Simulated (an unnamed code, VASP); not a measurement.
# Two plane-wave programs on CuI

File POSCAR:

```
CuI
1.0
    0.0176848947      3.0146538677      3.0146538677
    3.0146538677      0.0176848947      3.0146538677
    3.0146538677      3.0146538677      0.0176848947
Cu I
1 1
Direct
    0.0006916667      0.0006916667      0.0006916667
    0.2493083333      0.2493083333      0.2493083333
```

INCAR.step1

```
PREC = Accurate
ENCUT = 520
EDIFF = 1E-5
ISMEAR = 0
SIGMA = 0.01
LREAL = F
LASPH = T
NELM = 100
ALGO = Normal
ISIF = 2
LWAVE = T
GGA = PE
NBANDS = 16
KPAR = 2
```

The input INCAR.step2:

```
PREC = Accurate
ENCUT = 520
EDIFF = 1E-6
ISMEAR = 0
SIGMA = 0.01
LREAL = F
LASPH = T
NELM = 100
ALGO = Normal
ISIF = 2
LWAVE = F
LCHARG = T
GGA = PE
LHFCALC = T
HFSCREEN = 0.2079
PRECFOCK = Normal
LVHAR = T
ISTART = 1
NBANDS = 16
KPAR = 2
```

File KPOINTS:

```
Automatic mesh
0
Gamma
  6 6 6
```

Input for the unnamed code:

```yaml
crystal:
  lattice:
    - [0.0176848947, 3.0146538677, 3.0146538677]
    - [3.0146538677, 0.0176848947, 3.0146538677]
    - [3.0146538677, 3.0146538677, 0.0176848947]
  atoms:
    - { symbol: Cu, position: [0.0006916667, 0.0006916667, 0.0006916667] }
    - { symbol: I, position: [0.2493083333, 0.2493083333, 0.2493083333] }
kpoints:
  mp_grid: { grid: [6, 6, 6] }
  band_path:
    path:
      - [0.0, 0.0, 0.0]
      - [-0.5, -0.5, 0.0]
      - [-0.375, -0.375, 0.25]
      - [-0.375, 0.0, 0.375]
      - [0.0, 0.0, 0.5]
      - [-0.5, -0.25, 0.25]
    npoints: 1
hamiltonian:
  xc: hse06
scf:
  occupations: { method: fixed }
  n_extra_bands: 4
output:
  forces: true
  stress: true
  eigenvalues: true
  write_density: true
  write_potential: true
  elf: true
  volumetric_format: npy
```

Change from the starting cell: epitaxial_111 strain -0.5%.

Alike in both runs: task single point; functional HSE06; k mesh 6 × 6 × 6; no spin polarisation.

```csv
,VASP,unnamed code
version,VASP 6.6.1,unnamed code
potentials or method,"VASP PAW PBE potentials, release 64 (Cu, I)","plane waves, PAW"
plane-wave cutoff (eV),520,420
occupations,"gaussian, width 0.01 eV",fixed
valence electrons in the cell,18,36
```

|  | VASP | unnamed code | unnamed code less VASP |
| --- | --- | --- | --- |
| gap on the k mesh at the Fermi level (eV) | 2.62 | 2.68 | +0.052 |
| pressure (GPa) | 1.4 | 1.7 | +0.25 |
| traceless stress, the component that is largest in VASP (GPa) | -0.12 | -0.12 | 0.000 |

VASP's potentials hold 18 valence electrons a cell and the unnamed code's 36, so a difference there can come from the potentials and not from the codes. The unnamed code's warnings: stress exchange threshold loose, stress scf threshold loose.

Spin-orbit coupling is off throughout.

Cost of the runs:

|  | unnamed code | VASP |
| --- | --- | --- |
| wall time | 47 s | not given |
| run on | 4 threads | 2 cores (one MPI rank each) |
| processor | Arm Neoverse V2 | Intel Xeon Platinum 8375C (Ice Lake) |
| launch command | `dft run input.yaml --threads 4 --pin off --max-ram 4608MiB --backend cpu --events-out ev --progress --plain --runs-dir out` | `mpirun -np 2 vasp_std > vasp.out` |

Each run was timed once on a shared host, so it is rough. A time includes anything else that the run computed. The unnamed code was a development build. These times show the scale of the cost.
